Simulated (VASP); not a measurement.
# Ir in VASP: a series of runs, part 2 of 2

VASP 6.6.1. Earlier steps stand in the parts before.

## Step 3: Single point, LDA

This run uses another cell than the first one.

File INCAR:

```
  PREC = Accurate
  ENCUT = 400
  EDIFF = 1E-6
  ISMEAR = 0
  SIGMA = 0.1
  LREAL = F
  LASPH = T
  NELM = 120
  ALGO = Normal
  ISIF = 2
  LWAVE = F
  LCHARG = F
  LDIPOL = T
  IDIPOL = 3
  DIPOL = 0.5 0.5 0.289
  NBANDS = 20
  GGA_COMPAT = F
  NELMDL = -8
```

File KPOINTS:

```
regular mesh
0
Gamma
  12 12 1
```

File POSCAR:

```
Ir
1.0
    2.6946510889      0.0000000000      0.0000000000
   -1.3473255444      2.3336362973      0.0000000000
    0.0000000000      0.0000000000     21.2769546740
Ir
3
Direct
    0.6666666667      0.3333333333      0.1879968286
    0.3333333333      0.6666666667      0.2885049938
    0.0000000000      0.0000000000      0.3890103072
```

Potentials or basis: VASP PAW LDA potentials, release 64 (Ir).

Started as:

```bash
$ cat potpaw_LDA.64/Ir/POTCAR > POTCAR
$ mpirun -np 1 vasp_std > vasp.out
```

OUTCAR:

```text
PREC = Accurate
   ENCUT = 400
   EDIFF = 1E-6
   ISMEAR = 0
   LREAL = F
   LASPH = T
   NELM = 120
   ISIF = 2
   NELMDL = -8

 ion  position               nearest neighbor table
   1  0.667  0.333  0.188-   2 2.64   2 2.64   2 2.64
   2  0.333  0.667  0.289-   3 2.64   3 2.64   3 2.64   1 2.64   1 2.64   1 2.64
   3  0.000  0.000  0.389-   2 2.64   2 2.64   2 2.64

  LATTYP: Found a hexagonal cell.
 ALAT       =     2.6946510889
 C/A-ratio  =     7.8959961687

  Lattice vectors:

 A1 = (   2.6946510889,   0.0000000000,   0.0000000000)
 A2 = (  -1.3473255444,   2.3336362973,   0.0000000000)
 A3 = (   0.0000000000,   0.0000000000,  21.2769546740)

Analysis of symmetry for initial positions (statically):
=====================================================================
 Subroutine PRICEL returns:
 Original cell was already a primitive cell.

 Routine SETGRP: Setting up the symmetry group for a
 hexagonal supercell.

 Subroutine GETGRP returns: Found 12 space group operations
 (whereof  6 operations were pure point group operations)
 out of a pool of 24 trial point group operations.

The static configuration has the point symmetry C_3v.
 The point group associated with its full space group is D_3d.

Analysis of symmetry for dynamics (positions and initial velocities):
=====================================================================
 Subroutine PRICEL returns:
 Original cell was already a primitive cell.

 Routine SETGRP: Setting up the symmetry group for a
 hexagonal supercell.

 Subroutine GETGRP returns: Found 12 space group operations
 (whereof  6 operations were pure point group operations)
 out of a pool of 24 trial point group operations.

The dynamic configuration has the point symmetry C_3v.
 The point group associated with its full space group is D_3d.

 Subroutine INISYM returns: Found 12 space group operations
 (whereof  6 operations are pure point group operations),
 and found     1 'primitive' translations

----------------------------------------------------------------------------------------

                                     Primitive cell

  volume of cell :     133.7966

  direct lattice vectors                    reciprocal lattice vectors
     2.694651089  0.000000000  0.000000000     0.371105559  0.214257895  0.000000000
    -1.347325544  2.333636297  0.000000000     0.000000000  0.428515789  0.000000000
     0.000000000  0.000000000 21.276954674     0.000000000  0.000000000  0.046999207

  length of vectors
     2.694651089  2.694651089 21.276954674     0.428515789  0.428515789  0.046999207

  position of ions in fractional coordinates (direct lattice)
     0.666666667  0.333333333  0.187996829
     0.333333333  0.666666667  0.288504994
     0.000000000  0.000000000  0.389010307

  ion indices of the primitive-cell ions
   primitive index   ion index
                 1           1
                 2           2
                 3           3

----------------------------------------------------------------------------------------

 KPOINTS: regular mesh

Automatic generation of k-mesh.
 Grid dimensions read from file:
[... 24 lines left out ...]
  0.166667 -0.000000  0.000000      6.000000
  0.250000 -0.000000  0.000000      6.000000
  0.333333 -0.000000  0.000000      6.000000
  0.416667 -0.000000  0.000000      6.000000
[... 11 lines left out ...]
  0.333333  0.250000  0.000000     12.000000
  0.333333  0.333333  0.000000      2.000000
   k-points           NKPTS =     19   k-points in BZ     NKDIM =     19   number of bands    NBANDS=     20
   number of dos      NEDOS =    301   number of ions     NIONS =      3
   total plane-waves  NPLWV =  45360
   dimension x,y,z NGX =    18 NGY =   18 NGZ =  140
   dimension x,y,z NGXF=    36 NGYF=   36 NGZF=  280
   ions per type =               3
   NGX,Y,Z   is equivalent  to a cutoff of  11.11, 11.11, 10.94 a.u.
   NGXF,Y,Z  is equivalent  to a cutoff of  22.21, 22.21, 21.88 a.u.
 SYSTEM =  unknown system
   PREC   = accura    normal or accurate (medium, high low for compatibility)
   ISTART =      0    job   : 0-new  1-cont  2-samecut
   ICHARG =      2    charge: 1-file 2-atom 10-const
   ISPIN  =      1    spin polarized calculation?
   LNONCOLLINEAR =      F non collinear calculations
   LSORBIT =      F    spin-orbit coupling
   LASPH  =      T    aspherical Exc in radial PAW
   ENCUT  =  400.0 eV  29.40 Ry    5.42 a.u.   4.39  4.39 34.70*2*pi/ulx,y,z
   NELM   =    120;   NELMIN=  2; NELMDL= -8     # of ELM steps
   EDIFF  = 0.1E-05   stopping-criterion for ELM
   LREAL  =      F    real-space projection
   EDIFFG = 0.1E-04   stopping-criterion for IOM
   NSW    =      0    number of steps for IOM
   IBRION =     -1    ionic relax: 0-MD 1-quasi-New 2-CG
   NFREE  =      0    steps in history (QN), initial steepest desc. (CG)
   ISIF   =      2    stress and relaxation
   ISYM   =      2    0-nonsym 1-usesym 2-fastsym
   POTIM  = 0.5000    time-step for ionic-motion
   TEBEG  =    0.0;   TEEND  =   0.0 temperature during run
   PSTRESS=    0.0 pullay stress
   NELECT =      27.0000    total number of electrons
   NUPDOWN=      -1.0000    fix difference up-down
   EMIN   =  10.00;   EMAX   =-10.00  energy-range for DOS
   EFERMI =   0.00;   METHOD = LEGACY
   ISMEAR =     0;   SIGMA  =   0.10  broadening in eV -4-tet -1-fermi 0-gaus
   EFERMI_NEDOS =   21; number of points for ismear=-14 and -15
   IALGO  =     38    algorithm
   IMIX   =      4    mixing-type and parameters
     AMIX     =   0.40;   BMIX     =  1.00
     AMIX_MAG =   1.60;   BMIX_MAG =  1.00
  volume/ion in A,a.u.               =      44.60       300.97
  Fermi-wavevector in a.u.,A,eV,Ry     =   0.960243  1.814596 12.545471  0.922066
  Thomas-Fermi vector in A             =   2.089510
   LORBIT       =      0    0 simple, 1 ext, 2 COOP (PROOUT), +10 PAW based schemes
   GGA     = CA    functional components
   LHFCALC =     F    Hartree Fock is set to
   AEXX    =    0.0000 exact exchange contribution
   IVDW    =     0    specifies the selected vdW correction
   LEPSILON=     F    determine dielectric tensor
   LRPA    =     F    only Hartree local field effects (RPA)
 non-spin polarized calculation
 Gauss-broadening in eV      SIGMA  =   0.10
  energy-cutoff  :      400.00
  volume of cell :      133.80
 maximum number of plane-waves:      2487
 NGX is ok and might be reduce to    18

 dipolmoment           0.000000      0.000000      0.000459 electrons x Angstroem

 number of electron      26.9999994 magnetization

 dipolmoment           0.000000      0.000000     -0.000197 electrons x Angstroem

 Free energy of the ion-electron system (eV)
  ---------------------------------------------------
  ext. energy  EPLUGINS =         0.00000000
  ---------------------------------------------------
  free energy    TOTEN  =       -28.75232898 eV

  energy without entropy =      -28.73288285  energy(sigma->0) =      -28.74260591

 E-fermi :  -0.6095     XC(G=0):  -5.3863

 val. band max:       -0.6476098752   @ k =   0.3333   0.0833   0.0000
 cond. band min:      -0.5532627800   @ k =   0.3333  -0.0000   0.0000
 fundamental gap:      0.0943470952
 Fermi energy:        -0.6094789289

 k-point     1 :       0.0000    0.0000    0.0000
  band No.  band energies     occupation
      1     -11.1323      2.00000
      2      -8.9301      2.00000
      3      -8.7106      2.00000
      4      -4.7001      2.00000
      5      -4.7001      2.00000
      6      -4.5048      2.00000
[... 426 lines left out ...]
     19       7.5691      0.00000
     20       7.5692      0.00000

------------------------ aborting loop because EDIFF is reached ----------------------------------------

 vacuum level on the upper side and lower side of the slab       (xc-potential included)        -0.161        -0.156

  FORCE on cell =-STRESS in cart. coord.  units (eV):
  Direction    XX          YY          ZZ          XY          YZ          ZX
  --------------------------------------------------------------------------------------
  -------------------------------------------------------------------------------------
  Total       -2.9207929     -2.9207929      0.5361730     -0.0000000      0.0000000      0.0000000
  in kB      -34.9756798    -34.9756798      6.4205216     -0.0000000      0.0000000      0.0000000
  external PRESSURE =     -21.1769460 kB  Pullay stress =       0.0000000 kB

 VOLUME and BASIS-vectors are now :
 -----------------------------------------------------------------------------
  energy-cutoff  :      400.00
  volume of cell :      133.80
      direct lattice vectors                 reciprocal lattice vectors
     2.694651089  0.000000000  0.000000000     0.371105559  0.214257895  0.000000000
    -1.347325544  2.333636297  0.000000000     0.000000000  0.428515789  0.000000000
     0.000000000  0.000000000 21.276954674     0.000000000  0.000000000  0.046999207

 POSITION                                       TOTAL-FORCE (eV/Angst)
 -----------------------------------------------------------------------------------
      1.34733      0.77788      4.00000         0.000000      0.000000     -0.125867
     -0.00000      1.55576      6.13851        -0.000000     -0.000000      0.000000
      0.00000      0.00000      8.27695        -0.000000     -0.000000      0.125867
 -----------------------------------------------------------------------------------
    total drift:                                0.000000      0.000000     -0.024620

  FREE ENERGIE OF THE ION-ELECTRON SYSTEM (eV)
  ---------------------------------------------------
  free  energy   TOTEN  =       -28.7523289807 eV

  energy  without entropy=      -28.7328828470  energy(sigma->0) =      -28.74260591

 vacuum level on the upper side and lower side of the slab         4.881         4.886
```

Wall time 44 s (1 thread of Intel Xeon 8481C, shared host); peak memory 0.18 GiB.

Results:

* Free energy: -28.7523 eV
* Largest force: 0.126 eV/Å
* Band gap on the k mesh: zero (an odd number of electrons rules out a gap without spin polarisation)

Forces in eV/Å, atoms in the order of the input:
```
Ir   0.000  0.000 -0.126
Ir   0.000  0.000  0.000
Ir   0.000  0.000  0.126
```

Caveat: spin-orbit coupling is left out, which moves the levels of the heavy elements.

The gap in the log of VASP goes by the Fermi energy; the results here count the filled bands.